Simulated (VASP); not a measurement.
# Ti3C (P-6m2) in VASP: single point with PBE

Aim: the single point of Ti3C with PBE.

Program: VASP 6.6.1. These are calculated values, not measurements. Logs are shortened: lines on timing, memory, paths and dates and some standing lists are left out, and cuts for length are marked.

## (1) The cell of the first run

It takes space group P-6m2 (No. 187, hexagonal). Conventional cell: a = 3.031 Å, b = 3.031 Å, c = 7.343 Å, α = 90.00°, β = 90.00°, γ = 120.00°. Ti (site symmetry 3m) has 3 C at 2.17 Å and 10 Ti at 2.55 to 3.03 Å within 3.1 Å. Ti (site symmetry -6m2) has 12 Ti at 2.97 to 3.03 Å and 2 C at 3.67 Å within 3.9 Å. Within 2.9 Å of C (site symmetry -6m2) lie 6 Ti at 2.17 Å.

The cell was generated, and may not be a known phase.

## (2) Single point, PBE

INCAR

```
PREC = Accurate
ENCUT = 600
EDIFF = 1E-6
ISMEAR = 0
SIGMA = 0.2
LREAL = F
LASPH = T
NELM = 120
ALGO = Normal
ISIF = 2
LWAVE = F
LCHARG = T
GGA = PE
LELF = T
LVHAR = T
NBANDS = 28
GGA_COMPAT = F
```

KPOINTS

```
regular mesh
0
Gamma
  8 8 3
```

POSCAR

```
Ti3C
1.0
    3.0311148077      0.0000000000      0.0000000000
   -1.5155574038      2.6250224252      0.0000000000
    0.0000000000      0.0000000000      7.3426791709
Ti C
3 1
Direct
    0.0000000000      0.0000000000      0.6739103809
    0.0000000000      0.0000000000      0.3260896191
    0.3333333333      0.6666666667      0.0000000000
    0.3333333333      0.6666666667      0.5000000000
```

Potentials or basis: VASP PAW PBE potentials, release 64 (Ti_sv, C).

Command:

```
cat potpaw_PBE.64/Ti_sv/POTCAR potpaw_PBE.64/C/POTCAR > POTCAR
mpirun -np 1 vasp_std > vasp.out
```

OUTCAR:

```text
PREC = Accurate
   ENCUT = 600
   EDIFF = 1E-6
   ISMEAR = 0
   LREAL = F
   LASPH = T
   NELM = 120
   ISIF = 2
   GGA = PE

 ion  position               nearest neighbor table
   1  0.000  0.000  0.674-   4 2.17   4 2.17   4 2.17   2 2.55
   2  0.000  0.000  0.326-   4 2.17   4 2.17   4 2.17   1 2.55
   3  0.333  0.667  0.000-
   4  0.333  0.667  0.500-   1 2.17   2 2.17   1 2.17   2 2.17   1 2.17   2 2.17

  LATTYP: Found a hexagonal cell.
 ALAT       =     3.0311148077
 C/A-ratio  =     2.4224351886

  Lattice vectors:

 A1 = (   3.0311148077,   0.0000000000,   0.0000000000)
 A2 = (  -1.5155574038,   2.6250224252,   0.0000000000)
 A3 = (   0.0000000000,   0.0000000000,   7.3426791709)

Analysis of symmetry for initial positions (statically):
=====================================================================
 Subroutine PRICEL returns:
 Original cell was already a primitive cell.

 Routine SETGRP: Setting up the symmetry group for a
 hexagonal supercell.

 Subroutine GETGRP returns: Found 12 space group operations
 (whereof 12 operations were pure point group operations)
 out of a pool of 24 trial point group operations.

The static configuration has the point symmetry D_3h.

Analysis of symmetry for dynamics (positions and initial velocities):
=====================================================================
 Subroutine PRICEL returns:
 Original cell was already a primitive cell.

 Routine SETGRP: Setting up the symmetry group for a
 hexagonal supercell.

 Subroutine GETGRP returns: Found 12 space group operations
 (whereof 12 operations were pure point group operations)
 out of a pool of 24 trial point group operations.

The dynamic configuration has the point symmetry D_3h.

 Subroutine INISYM returns: Found 12 space group operations
 (whereof 12 operations are pure point group operations),
 and found     1 'primitive' translations

----------------------------------------------------------------------------------------

                                     Primitive cell

  volume of cell :      58.4238

  direct lattice vectors                    reciprocal lattice vectors
     3.031114808  0.000000000  0.000000000     0.329911621  0.190474563  0.000000000
    -1.515557404  2.625022425  0.000000000     0.000000000  0.380949127  0.000000000
     0.000000000  0.000000000  7.342679171     0.000000000  0.000000000  0.136190071

  length of vectors
     3.031114808  3.031114808  7.342679171     0.380949127  0.380949127  0.136190071

  position of ions in fractional coordinates (direct lattice)
     0.000000000  0.000000000  0.673910381
     0.000000000  0.000000000  0.326089619
     0.333333333  0.666666667  0.000000000
     0.333333333  0.666666667  0.500000000

  ion indices of the primitive-cell ions
   primitive index   ion index
                 1           1
                 2           2
                 3           3
                 4           4

----------------------------------------------------------------------------------------

 KPOINTS: regular mesh

Automatic generation of k-mesh.
 Grid dimensions read from file:
 generate k-points for:    8    8    3

 Generating k-lattice:

  Cartesian coordinates                     Fractional coordinates (reciprocal lattice)
     0.041238953  0.023809320  0.000000000     0.125000000 -0.000000000  0.000000000
     0.000000000  0.047618641  0.000000000     0.000000000  0.125000000  0.000000000
     0.000000000  0.000000000  0.045396690     0.000000000  0.000000000  0.333333333

  Length of vectors
     0.047618641  0.047618641  0.045396690

  Shift w.r.t. Gamma in fractional coordinates (k-lattice)
     0.000000000  0.000000000  0.000000000

 Subroutine IBZKPT returns following result:
 ===========================================

 Found     20 irreducible k-points:

 Following reciprocal coordinates:
            Coordinates               Weight
  0.000000  0.000000  0.000000      1.000000
  0.125000  0.000000  0.000000      6.000000
  0.250000  0.000000  0.000000      6.000000
  0.375000  0.000000  0.000000      6.000000
  0.500000  0.000000  0.000000      3.000000
  0.125000  0.125000  0.000000      6.000000
[... 12 lines left out ...]
  0.250000  0.250000  0.333333     12.000000
  0.375000  0.250000  0.333333     12.000000
   k-points           NKPTS =     20   k-points in BZ     NKDIM =     20   number of bands    NBANDS=     28
   number of dos      NEDOS =    301   number of ions     NIONS =      4
   total plane-waves  NPLWV =  34560
   dimension x,y,z NGX =    24 NGY =   24 NGZ =   60
   dimension x,y,z NGXF=    48 NGYF=   48 NGZF=  120
   ions per type =               3   1
   NGX,Y,Z   is equivalent  to a cutoff of  13.16, 13.16, 13.58 a.u.
   NGXF,Y,Z  is equivalent  to a cutoff of  26.33, 26.33, 27.17 a.u.
 SYSTEM =  unknown system
   PREC   = accura    normal or accurate (medium, high low for compatibility)
   ISTART =      0    job   : 0-new  1-cont  2-samecut
   ICHARG =      2    charge: 1-file 2-atom 10-const
   ISPIN  =      1    spin polarized calculation?
   LNONCOLLINEAR =      F non collinear calculations
   LSORBIT =      F    spin-orbit coupling
   LASPH  =      T    aspherical Exc in radial PAW
   ENCUT  =  600.0 eV  44.10 Ry    6.64 a.u.   6.05  6.05 14.67*2*pi/ulx,y,z
   NELM   =    120;   NELMIN=  2; NELMDL= -5     # of ELM steps
   EDIFF  = 0.1E-05   stopping-criterion for ELM
   LREAL  =      F    real-space projection
   EDIFFG = 0.1E-04   stopping-criterion for IOM
   NSW    =      0    number of steps for IOM
   IBRION =     -1    ionic relax: 0-MD 1-quasi-New 2-CG
   NFREE  =      0    steps in history (QN), initial steepest desc. (CG)
   ISIF   =      2    stress and relaxation
   ISYM   =      2    0-nonsym 1-usesym 2-fastsym
   POTIM  = 0.5000    time-step for ionic-motion
   TEBEG  =    0.0;   TEEND  =   0.0 temperature during run
   PSTRESS=    0.0 pullay stress
   NELECT =      40.0000    total number of electrons
   NUPDOWN=      -1.0000    fix difference up-down
   EMIN   =  10.00;   EMAX   =-10.00  energy-range for DOS
   EFERMI =   0.00;   METHOD = LEGACY
   ISMEAR =     0;   SIGMA  =   0.20  broadening in eV -4-tet -1-fermi 0-gaus
   EFERMI_NEDOS =   21; number of points for ismear=-14 and -15
   IALGO  =     38    algorithm
   IMIX   =      4    mixing-type and parameters
     AMIX     =   0.40;   BMIX     =  1.00
     AMIX_MAG =   1.60;   BMIX_MAG =  1.00
  volume/ion in A,a.u.               =      14.61        98.57
  Fermi-wavevector in a.u.,A,eV,Ry     =   1.442884  2.726656 28.326175  2.081915
  Thomas-Fermi vector in A             =   2.561354
   LORBIT       =      0    0 simple, 1 ext, 2 COOP (PROOUT), +10 PAW based schemes
   GGA     = PE    functional components
   LHFCALC =     F    Hartree Fock is set to
   AEXX    =    0.0000 exact exchange contribution
   IVDW    =     0    specifies the selected vdW correction
   LEPSILON=     F    determine dielectric tensor
   LRPA    =     F    only Hartree local field effects (RPA)
 non-spin polarized calculation
 Gauss-broadening in eV      SIGMA  =   0.20
  energy-cutoff  :      600.00
  volume of cell :       58.42
 maximum number of plane-waves:      1980
   NGX = 13   NGY = 13   NGZ = 29

 number of electron      40.0000001 magnetization

 Free energy of the ion-electron system (eV)
  ---------------------------------------------------
  ext. energy  EPLUGINS =         0.00000000
  ---------------------------------------------------
  free energy    TOTEN  =       -33.11548868 eV

  energy without entropy =      -33.00621242  energy(sigma->0) =      -33.06085055

 E-fermi :   8.1510     XC(G=0): -11.6028

 val. band max:        8.1311818915   @ k =   0.2500   0.0000   0.0000
 cond. band min:       8.1541136540   @ k =   0.2500   0.1250   0.3333
 fundamental gap:      0.0229317625
 Fermi energy:         8.1509890548

 k-point     1 :       0.0000    0.0000    0.0000
  band No.  band energies     occupation
      1     -48.7921      2.00000
      2     -48.6234      2.00000
      3     -48.5425      2.00000
      4     -25.1242      2.00000
      5     -25.0528      2.00000
      6     -24.8184      2.00000
[... 20 lines left out ...]
     27      10.1773      0.00000
     28      10.1773      0.00000

 k-point     2 :       0.1250    0.0000    0.0000
  band No.  band energies     occupation
      1     -48.7842      2.00000
      2     -48.6165      2.00000
      3     -48.5351      2.00000
      4     -25.1147      2.00000
      5     -25.0513      2.00000
      6     -24.8584      2.00000
[... 20 lines left out ...]
     27       9.8129      0.00000
     28      10.0886      0.00000

 k-point     3 :       0.2500    0.0000    0.0000
  band No.  band energies     occupation
      1     -48.7652      2.00000
      2     -48.5998      2.00000
      3     -48.5172      2.00000
      4     -25.1002      2.00000
      5     -25.0788      2.00000
      6     -24.9476      2.00000
[... 20 lines left out ...]
     27      10.1529      0.00000
     28      10.2110      0.00000

 k-point     4 :       0.3750    0.0000    0.0000
  band No.  band energies     occupation
      1     -48.7461      2.00000
      2     -48.5830      2.00000
      3     -48.4992      2.00000
      4     -25.1618      2.00000
      5     -25.1164      2.00000
      6     -25.0741      2.00000
[... 20 lines left out ...]
     27      10.8433      0.00000
     28      10.8584      0.00000

 k-point     5 :       0.5000    0.0000    0.0000
  band No.  band energies     occupation
      1     -48.7382      2.00000
      2     -48.5761      2.00000
      3     -48.4918      2.00000
      4     -25.2052      2.00000
      5     -25.1391      2.00000
      6     -25.1268      2.00000
[... 20 lines left out ...]
     27      11.2861      0.00000
     28      11.4895      0.00000

 k-point     6 :       0.1250    0.1250    0.0000
  band No.  band energies     occupation
      1     -48.7708      2.00000
      2     -48.6047      2.00000
      3     -48.5224      2.00000
      4     -25.1021      2.00000
      5     -25.0619      2.00000
      6     -24.9061      2.00000
[... 339 lines left out ...]
      5     -25.0782      2.00000
      6     -25.0124      2.00000
[... 20 lines left out ...]
     27      10.8104      0.00000
     28      10.9880      0.00000

 k-point    18 :       0.3750    0.1250    0.3333
  band No.  band energies     occupation
      1     -48.7380      2.00000
      2     -48.5766      2.00000
      3     -48.4914      2.00000
      4     -25.1730      2.00000
      5     -25.1488      2.00000
      6     -25.0334      2.00000
[... 20 lines left out ...]
     27      11.2770      0.00000
     28      11.3793      0.00000

 k-point    19 :       0.2500    0.2500    0.3333
  band No.  band energies     occupation
      1     -48.7380      2.00000
      2     -48.5766      2.00000
      3     -48.4914      2.00000
      4     -25.1440      2.00000
      5     -25.1077      2.00000
      6     -25.0363      2.00000
[... 20 lines left out ...]
     27      11.3268      0.00000
     28      11.5022      0.00000

 k-point    20 :       0.3750    0.2500    0.3333
  band No.  band energies     occupation
      1     -48.7326      2.00000
      2     -48.5712      2.00000
      3     -48.4865      2.00000
      4     -25.1433      2.00000
      5     -25.1139      2.00000
      6     -25.0348      2.00000
[... 20 lines left out ...]
     27      11.1123      0.00000
     28      11.6104      0.00000

------------------------ aborting loop because EDIFF is reached ----------------------------------------

  FORCE on cell =-STRESS in cart. coord.  units (eV):
  Direction    XX          YY          ZZ          XY          YZ          ZX
  --------------------------------------------------------------------------------------
  -------------------------------------------------------------------------------------
  Total       -0.0013640     -0.0013640     -0.0289330     -0.0000000      0.0000000      0.0000000
  in kB       -0.0374068     -0.0374068     -0.7934401     -0.0000000      0.0000000      0.0000000
  external PRESSURE =      -0.2894179 kB  Pullay stress =       0.0000000 kB

 VOLUME and BASIS-vectors are now :
 -----------------------------------------------------------------------------
  energy-cutoff  :      600.00
  volume of cell :       58.42
      direct lattice vectors                 reciprocal lattice vectors
     3.031114808  0.000000000  0.000000000     0.329911621  0.190474563  0.000000000
    -1.515557404  2.625022425  0.000000000     0.000000000  0.380949127  0.000000000
     0.000000000  0.000000000  7.342679171     0.000000000  0.000000000  0.136190071

 POSITION                                       TOTAL-FORCE (eV/Angst)
 -----------------------------------------------------------------------------------
      0.00000      0.00000      4.94831        -0.000000      0.000000      0.014570
      0.00000      0.00000      2.39437        -0.000000     -0.000000     -0.014570
     -0.00000      1.75001      0.00000         0.000000     -0.000000      0.000000
     -0.00000      1.75001      3.67134         0.000000     -0.000000      0.000000
 -----------------------------------------------------------------------------------
    total drift:                                0.000001     -0.000000     -0.000000

  FREE ENERGIE OF THE ION-ELECTRON SYSTEM (eV)
  ---------------------------------------------------
  free  energy   TOTEN  =       -33.1154886803 eV

  energy  without entropy=      -33.0062124174  energy(sigma->0) =      -33.06085055
```

Run time: 37 s. Hardware: 1 thread of Intel Xeon 8481C, shared host; peak memory 0.19 GiB.

What came out:

```
Free energy            : -33.1155 eV
Pressure               : 0.0 GPa
Largest force          : 0.015 eV/Å
Band gap on the k mesh : zero (bands 20 and 21 overlap by 0.39 eV)
```

Forces in eV/Å, atoms in the order of the input:
```
Ti   0.000  0.000  0.015
Ti   0.000  0.000 -0.015
Ti   0.000  0.000  0.000
C    0.000  0.000  0.000
```

Stress tensor (GPa, compression positive):
```
 0.00  0.00  0.00
 0.00  0.00  0.00
 0.00  0.00 -0.08
```

Levels at points of the mesh, in eV from the Fermi level:
```
           k point  band 16  band 17  band 18  band 19  band 20  band 21  band 22  band 23  band 24  band 25
(0.00, 0.00, 0.00)    -1.72    -1.72    -1.51     0.04     0.26     0.77     0.77     0.79     0.79     1.43
(0.50, 0.00, 0.00)    -2.02    -1.98    -1.43    -1.24     0.10     0.37     0.54     1.02     1.32     2.80
```

The gap in the log of VASP goes by the Fermi energy; the results here count the filled bands.